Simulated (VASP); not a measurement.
# TiAl16Cl4: single point with PBE+D3(BJ)

The system is TiAl16Cl4, a slab with vacuum.

```
Al Cl Ti
1.0
     5.63242    0.00000    0.00000
     0.00000    5.63242    0.00000
     0.00000    0.00000   27.89969
Al Cl Ti
16 4 1
Direct
  0.25000 0.25000 0.30466
  0.25000 0.75000 0.30466
  0.75000 0.25000 0.30466
  0.75000 0.75000 0.30466
  0.50000 0.50000 0.37604
  0.50000 0.00000 0.37604
  0.00000 0.50000 0.37604
  0.00000 0.00000 0.37604
  0.74965 0.74966 0.45062
  0.74963 0.25038 0.45038
  0.25037 0.74965 0.45038
  0.25036 0.25036 0.45060
  0.00012 0.00012 0.52421
  0.99997 0.50006 0.52450
  0.50003 0.99995 0.52450
  0.49989 0.49987 0.52464
  0.21560 0.21731 0.63715
  0.77840 0.77949 0.63678
  0.22361 0.76983 0.72881
  0.76810 0.22472 0.72887
  0.99643 0.99796 0.68507
```

```yaml
Program: VASP 6.6.1
Task: single point
Functional: PBE
Dispersion: D3(BJ)
Potentials_or_basis: VASP PAW PBE potentials, release 64 (Al, Cl, Ti_sv)
Cutoff: 520 eV
k_mesh: 5 × 5 × 1
Occupations: gaussian, width 0.1 eV
Spin: no spin polarisation
Dipole_correction: yes
Further_INCAR_settings: LREAL = Auto; ALGO = Normal; EDIFF = 1e-07; NBANDS = 60
```

```
Largest force              : 0.267 eV/Å
Band gap on the k mesh     : zero (bands 44 and 45 overlap by 0.77 eV)
Dispersion energy per atom : -0.230 eV
```

Forces on the atoms (eV/Å):
```
Al  -0.001 -0.002 -0.244
Al  -0.003  0.003 -0.257
Al   0.003 -0.003 -0.257
Al   0.003  0.003 -0.244
Al   0.000  0.001  0.240
Al   0.001  0.001  0.248
Al   0.000  0.001  0.248
Al   0.000  0.000  0.267
Al  -0.002 -0.002  0.007
Al   0.000  0.000 -0.005
Al   0.000  0.000 -0.006
Al   0.002  0.003  0.007
Al   0.001  0.000 -0.005
Al   0.000  0.002 -0.002
Al   0.001  0.001 -0.003
Al  -0.001 -0.001  0.001
Cl  -0.002 -0.002  0.002
Cl   0.000  0.001  0.005
Cl  -0.003  0.005 -0.004
Cl   0.005 -0.003 -0.006
Ti  -0.005 -0.008  0.007
```

Levels at points of the mesh, in eV from the Fermi level:
| k point | band 41 | band 42 | band 43 | band 44 | band 45 | band 46 | band 47 | band 48 | band 49 | band 50 |
| --- | --- | --- | --- | --- | --- | --- | --- | --- | --- | --- |
| (0.00, 0.00, 0.00) | -1.15 | -0.97 | -0.90 | -0.06 | -0.02 | -0.01 | 0.04 | 0.21 | 0.32 | 0.41 |

Wall time 23 min on 1 thread of Intel(R) Xeon(R) 6975P-C (Granite Rapids), with other jobs on the host, peak memory 0.98 GiB.
